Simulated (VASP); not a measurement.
# VSe (Pm-3m) in VASP: single point with LDA+U

Aim: the single point of VSe with LDA+U.

Everything below comes from runs of VASP 6.6.1. Logs are shortened: lines on timing, memory, paths and dates and some standing lists are left out, and cuts for length are marked.

## (1) The cell of the first run

The structure is cubic, space group Pm-3m (No. 221). Conventional cell: a = 3.320 Å, b = 3.320 Å, c = 3.320 Å, α = 90.00°, β = 90.00°, γ = 90.00°. Within 3.8 Å of V (site symmetry m-3m) lie 8 Se at 2.87 Å and 6 V at 3.32 Å. Within 3.8 Å of Se (site symmetry m-3m) lie 8 V at 2.87 Å and 6 Se at 3.32 Å.

## (2) Single point, LDA+U

Contents of INCAR:

```
SYSTEM = VSe
PREC     = Accurate       ! precision mode
ENCUT    = 520            ! plane-wave cutoff, eV
EDIFF    = 1E-6           ! SCF threshold, eV
ISMEAR   = 0              ! smearing method
SIGMA    = 0.05           ! smearing width, eV
LREAL    = .FALSE.        ! projectors in reciprocal space
LASPH    = .TRUE.         ! aspherical terms in the spheres
NELM     = 150            ! most SCF steps
ALGO     = Normal         ! electronic algorithm
ISIF     = 2              ! what is computed and relaxed
LWAVE    = .FALSE.        ! write WAVECAR
LCHARG   = .FALSE.        ! write CHGCAR
LMAXMIX  = 4              ! l up to which the mixer works
LDAU     = .TRUE.         ! DFT+U
LDAUTYPE = 2            
LDAUL    = 2 -1           ! shell
LDAUU    = 5 0            ! U, eV
LDAUJ    = 0 0          
LDAUPRINT= 1            
GGA      = CA             ! functional
NBANDS   = 16             ! bands
```

Contents of KPOINTS:

```
Automatic mesh
0
G
  6 6 6
  0 0 0
```

Contents of POSCAR:

```
VSe
1.0
    3.3195141700      0.0000000000      0.0000000000
    0.0000000000      3.3195141700      0.0000000000
    0.0000000000      0.0000000000      3.3195141700
V Se
1 1
Direct
    0.0000000000      0.0000000000      0.0000000000
    0.5000000000      0.5000000000      0.5000000000
```

Potentials or basis: VASP PAW LDA potentials, release 64 (V_sv, Se).

Command:

```bash
cat potpaw_LDA.64/V_sv/POTCAR potpaw_LDA.64/Se/POTCAR > POTCAR
mpirun -np 1 vasp_std > vasp.out
```

OUTCAR:

```text
SYSTEM = VSe
   PREC = Accurate
   ENCUT = 520
   EDIFF = 1E-6
   ISMEAR = 0
   LREAL = .FALSE.
   LASPH = .TRUE.
   NELM = 150
   ISIF = 2
   GGA = CA

 ion  position               nearest neighbor table
   1  0.000  0.000  0.000-
   2  0.500  0.500  0.500-

  LATTYP: Found a simple cubic cell.
 ALAT       =     3.3195141700

  Lattice vectors:

 A1 = (   3.3195141700,   0.0000000000,   0.0000000000)
 A2 = (   0.0000000000,   3.3195141700,   0.0000000000)
 A3 = (   0.0000000000,   0.0000000000,   3.3195141700)

Analysis of symmetry for initial positions (statically):
=====================================================================
 Subroutine PRICEL returns:
 Original cell was already a primitive cell.

 Routine SETGRP: Setting up the symmetry group for a
 simple cubic supercell.

 Subroutine GETGRP returns: Found 48 space group operations
 (whereof 48 operations were pure point group operations)
 out of a pool of 48 trial point group operations.

The static configuration has the point symmetry O_h .

Analysis of symmetry for dynamics (positions and initial velocities):
=====================================================================
 Subroutine PRICEL returns:
 Original cell was already a primitive cell.

 Routine SETGRP: Setting up the symmetry group for a
 simple cubic supercell.

 Subroutine GETGRP returns: Found 48 space group operations
 (whereof 48 operations were pure point group operations)
 out of a pool of 48 trial point group operations.

The dynamic configuration has the point symmetry O_h .

 Subroutine INISYM returns: Found 48 space group operations
 (whereof 48 operations are pure point group operations),
 and found     1 'primitive' translations

----------------------------------------------------------------------------------------

                                     Primitive cell

  volume of cell :      36.5783

  direct lattice vectors                    reciprocal lattice vectors
     3.319514170  0.000000000  0.000000000     0.301248902  0.000000000  0.000000000
     0.000000000  3.319514170  0.000000000     0.000000000  0.301248902  0.000000000
     0.000000000  0.000000000  3.319514170     0.000000000  0.000000000  0.301248902

  length of vectors
     3.319514170  3.319514170  3.319514170     0.301248902  0.301248902  0.301248902

  position of ions in fractional coordinates (direct lattice)
     0.000000000  0.000000000  0.000000000
     0.500000000  0.500000000  0.500000000

  ion indices of the primitive-cell ions
   primitive index   ion index
                 1           1
                 2           2

----------------------------------------------------------------------------------------

 KPOINTS: Automatic mesh

Automatic generation of k-mesh.
 Grid dimensions read from file:
 generate k-points for:    6    6    6

 Generating k-lattice:

  Cartesian coordinates                     Fractional coordinates (reciprocal lattice)
     0.050208150  0.000000000  0.000000000     0.166666667  0.000000000  0.000000000
     0.000000000  0.050208150  0.000000000     0.000000000  0.166666667  0.000000000
     0.000000000  0.000000000  0.050208150     0.000000000  0.000000000  0.166666667

  Length of vectors
     0.050208150  0.050208150  0.050208150

  Shift w.r.t. Gamma in fractional coordinates (k-lattice)
     0.000000000  0.000000000  0.000000000

 Subroutine IBZKPT returns following result:
 ===========================================

 Found     20 irreducible k-points:

 Following reciprocal coordinates:
            Coordinates               Weight
  0.000000  0.000000  0.000000      1.000000
  0.166667  0.000000  0.000000      6.000000
  0.333333  0.000000  0.000000      6.000000
  0.500000  0.000000  0.000000      3.000000
  0.166667  0.166667  0.000000     12.000000
  0.333333  0.166667  0.000000     24.000000
[... 12 lines left out ...]
  0.500000  0.500000  0.333333      6.000000
  0.500000  0.500000  0.500000      1.000000
   k-points           NKPTS =     20   k-points in BZ     NKDIM =     20   number of bands    NBANDS=     16
   number of dos      NEDOS =    301   number of ions     NIONS =      2
   total plane-waves  NPLWV =  21952
   dimension x,y,z NGX =    28 NGY =   28 NGZ =   28
   dimension x,y,z NGXF=    56 NGYF=   56 NGZF=   56
   ions per type =               1   1
   NGX,Y,Z   is equivalent  to a cutoff of  14.02, 14.02, 14.02 a.u.
   NGXF,Y,Z  is equivalent  to a cutoff of  28.05, 28.05, 28.05 a.u.
 SYSTEM =  VSe
   PREC   = accura    normal or accurate (medium, high low for compatibility)
   ISTART =      0    job   : 0-new  1-cont  2-samecut
   ICHARG =      2    charge: 1-file 2-atom 10-const
   ISPIN  =      1    spin polarized calculation?
   LNONCOLLINEAR =      F non collinear calculations
   LSORBIT =      F    spin-orbit coupling
   LASPH  =      T    aspherical Exc in radial PAW
   ENCUT  =  520.0 eV  38.22 Ry    6.18 a.u.   6.17  6.17  6.17*2*pi/ulx,y,z
   NELM   =    150;   NELMIN=  2; NELMDL= -5     # of ELM steps
   EDIFF  = 0.1E-05   stopping-criterion for ELM
   LREAL  =      F    real-space projection
   EDIFFG = 0.1E-04   stopping-criterion for IOM
   NSW    =      0    number of steps for IOM
   IBRION =     -1    ionic relax: 0-MD 1-quasi-New 2-CG
   NFREE  =      0    steps in history (QN), initial steepest desc. (CG)
   ISIF   =      2    stress and relaxation
   ISYM   =      2    0-nonsym 1-usesym 2-fastsym
   POTIM  = 0.5000    time-step for ionic-motion
   TEBEG  =    0.0;   TEEND  =   0.0 temperature during run
   PSTRESS=    0.0 pullay stress
   NELECT =      19.0000    total number of electrons
   NUPDOWN=      -1.0000    fix difference up-down
   EMIN   =  10.00;   EMAX   =-10.00  energy-range for DOS
   EFERMI =   0.00;   METHOD = LEGACY
   ISMEAR =     0;   SIGMA  =   0.05  broadening in eV -4-tet -1-fermi 0-gaus
   EFERMI_NEDOS =   21; number of points for ismear=-14 and -15
   IALGO  =     38    algorithm
   IMIX   =      4    mixing-type and parameters
     AMIX     =   0.40;   BMIX     =  1.00
     AMIX_MAG =   1.60;   BMIX_MAG =  1.00
  volume/ion in A,a.u.               =      18.29       123.42
  Fermi-wavevector in a.u.,A,eV,Ry     =   1.315987  2.486854 23.562856  1.731821
  Thomas-Fermi vector in A             =   2.446131
   LORBIT       =      0    0 simple, 1 ext, 2 COOP (PROOUT), +10 PAW based schemes
 LDA+U is selected, type is set to LDAUTYPE =  2
   angular momentum for each species LDAUL =     2   -1
   U (eV)           for each species LDAUU =   5.0  0.0
   J (eV)           for each species LDAUJ =   0.0  0.0
   GGA     = CA    functional components
   LHFCALC =     F    Hartree Fock is set to
   AEXX    =    0.0000 exact exchange contribution
   IVDW    =     0    specifies the selected vdW correction
   LEPSILON=     F    determine dielectric tensor
   LRPA    =     F    only Hartree local field effects (RPA)
 non-spin polarized calculation
 Gauss-broadening in eV      SIGMA  =   0.05
  energy-cutoff  :      520.00
  volume of cell :       36.58
 maximum number of plane-waves:      1021
 NGX is ok and might be reduce to    28
   NGX = 13   NGY = 13   NGZ = 13

atom =   1  type =  1  l = 2

 onsite density matrix

spin component  1

  0.0969 -0.0000  0.0000  0.0000  0.0000
 -0.0000  0.0969  0.0000  0.0000 -0.0000
  0.0000  0.0000  0.5872  0.0000 -0.0000
  0.0000  0.0000  0.0000  0.0969 -0.0000
  0.0000 -0.0000 -0.0000 -0.0000  0.5872

spin component  2

  0.0969 -0.0000  0.0000  0.0000  0.0000
 -0.0000  0.0969  0.0000  0.0000 -0.0000
  0.0000  0.0000  0.5872  0.0000 -0.0000
  0.0000  0.0000  0.0000  0.0969 -0.0000
  0.0000 -0.0000 -0.0000 -0.0000  0.5872

 occupancies and eigenvectors

  o =  0.0969  v =  0.0000 -0.9885 -0.0000  0.1509  0.0000  0.0000  0.0000  0.0000  0.0000  0.0000      0.0000  0.0000  0.0000  0.0000  0.0000  0.0000  0.0000  0.0000  0.0000  0.0000
  o =  0.0969  v =  0.0000  0.0000  0.0000  0.0000  0.0000  0.0000 -0.9885 -0.0000  0.1509  0.0000      0.0000  0.0000  0.0000  0.0000  0.0000  0.0000  0.0000  0.0000  0.0000  0.0000
  o =  0.0969  v =  0.0000  0.0000  0.0000  0.0000  0.0000  0.0000  0.1509  0.0000  0.9885 -0.0000      0.0000  0.0000  0.0000  0.0000  0.0000  0.0000  0.0000  0.0000  0.0000  0.0000
  o =  0.0969  v =  0.0000  0.1509  0.0000  0.9885 -0.0000  0.0000  0.0000  0.0000  0.0000  0.0000      0.0000  0.0000  0.0000  0.0000  0.0000  0.0000  0.0000  0.0000  0.0000  0.0000
  o =  0.0969  v =  0.0000  0.0000  0.0000  0.0000  0.0000  1.0000  0.0000  0.0000  0.0000  0.0000      0.0000  0.0000  0.0000  0.0000  0.0000  0.0000  0.0000  0.0000  0.0000  0.0000
  o =  0.0969  v =  1.0000  0.0000  0.0000  0.0000  0.0000  0.0000  0.0000  0.0000  0.0000  0.0000      0.0000  0.0000  0.0000  0.0000  0.0000  0.0000  0.0000  0.0000  0.0000  0.0000
  o =  0.5872  v =  0.0000 -0.0000  0.9931 -0.0000  0.1169  0.0000  0.0000  0.0000  0.0000  0.0000      0.0000  0.0000  0.0000  0.0000  0.0000  0.0000  0.0000  0.0000  0.0000  0.0000
  o =  0.5872  v =  0.0000  0.0000  0.0000  0.0000  0.0000  0.0000 -0.0000  0.9931 -0.0000  0.1169      0.0000  0.0000  0.0000  0.0000  0.0000  0.0000  0.0000  0.0000  0.0000  0.0000
  o =  0.5872  v =  0.0000  0.0000 -0.1169  0.0000  0.9931  0.0000  0.0000  0.0000  0.0000  0.0000      0.0000  0.0000  0.0000  0.0000  0.0000  0.0000  0.0000  0.0000  0.0000  0.0000
  o =  0.5872  v =  0.0000  0.0000  0.0000  0.0000  0.0000  0.0000  0.0000 -0.1169  0.0000  0.9931      0.0000  0.0000  0.0000  0.0000  0.0000  0.0000  0.0000  0.0000  0.0000  0.0000

 number of electron      18.9999981 magnetization

 Free energy of the ion-electron system (eV)
  ---------------------------------------------------
  ext. energy  EPLUGINS =         0.00000000
  ---------------------------------------------------
  free energy    TOTEN  =        -9.35102762 eV

  energy without entropy =       -9.34711971  energy(sigma->0) =       -9.34907366

 E-fermi :   7.1564     XC(G=0): -11.3729

 val. band max:        7.0863796662   @ k =   0.5000   0.3333   0.3333
 cond. band min:       7.1565630642   @ k =   0.3333   0.1667   0.0000
 fundamental gap:      0.0701833980
 Fermi energy:         7.1563921117

 k-point     1 :       0.0000    0.0000    0.0000
  band No.  band energies     occupation
      1     -57.2501      2.00000
      2     -31.4677      2.00000
      3     -31.4677      2.00000
      4     -31.4677      2.00000
      5      -7.5727      2.00000
      6       5.0671      2.00000
[... 357 lines left out ...]
      3     -31.5104      2.00000
      4     -31.5104      2.00000
      5      -4.6064      2.00000
      6       2.3072      2.00000
[... 8 lines left out ...]
     15      10.7442      0.00000
     16      10.7443      0.00000

------------------------ aborting loop because EDIFF is reached ----------------------------------------

  FORCE on cell =-STRESS in cart. coord.  units (eV):
  Direction    XX          YY          ZZ          XY          YZ          ZX
  --------------------------------------------------------------------------------------
  -------------------------------------------------------------------------------------
  Total       -3.4015181     -3.4015181     -3.4015181     -0.0000000     -0.0000000      0.0000000
  in kB     -148.9909154   -148.9909154   -148.9909154     -0.0000000     -0.0000000      0.0000000
  external PRESSURE =    -148.9909154 kB  Pullay stress =       0.0000000 kB

 VOLUME and BASIS-vectors are now :
 -----------------------------------------------------------------------------
  energy-cutoff  :      520.00
  volume of cell :       36.58
      direct lattice vectors                 reciprocal lattice vectors
     3.319514170  0.000000000  0.000000000     0.301248902  0.000000000  0.000000000
     0.000000000  3.319514170  0.000000000     0.000000000  0.301248902  0.000000000
     0.000000000  0.000000000  3.319514170     0.000000000  0.000000000  0.301248902

 POSITION                                       TOTAL-FORCE (eV/Angst)
 -----------------------------------------------------------------------------------
      0.00000      0.00000      0.00000         0.000000      0.000000      0.000000
      1.65976      1.65976      1.65976         0.000000      0.000000      0.000000
 -----------------------------------------------------------------------------------
    total drift:                               -0.000000      0.000000     -0.000000

  FREE ENERGIE OF THE ION-ELECTRON SYSTEM (eV)
  ---------------------------------------------------
  free  energy   TOTEN  =        -9.3510276203 eV

  energy  without entropy=       -9.3471197089  energy(sigma->0) =       -9.34907366
```

Wall time 25 s (1 thread of Intel Xeon 8259CL, shared host); peak memory 0.14 GiB.

What came out:

```
Free energy            : -9.3510 eV
Pressure               : -14.9 GPa
Band gap on the k mesh : zero (an odd number of electrons rules out a gap without spin polarisation)
```

Eigenvalues of the final occupation matrices:
| site | spin | trace | eigenvalues |
| --- | --- | --- | --- |
| site 1 d | 1 | 1.47 | 0.10 0.10 0.10 0.59 0.59 |
| site 1 d | 2 | 1.47 | 0.10 0.10 0.10 0.59 0.59 |

Caveat: the cell stands under tension; the run has no spin polarisation; U without spin polarisation on a metal has little footing.
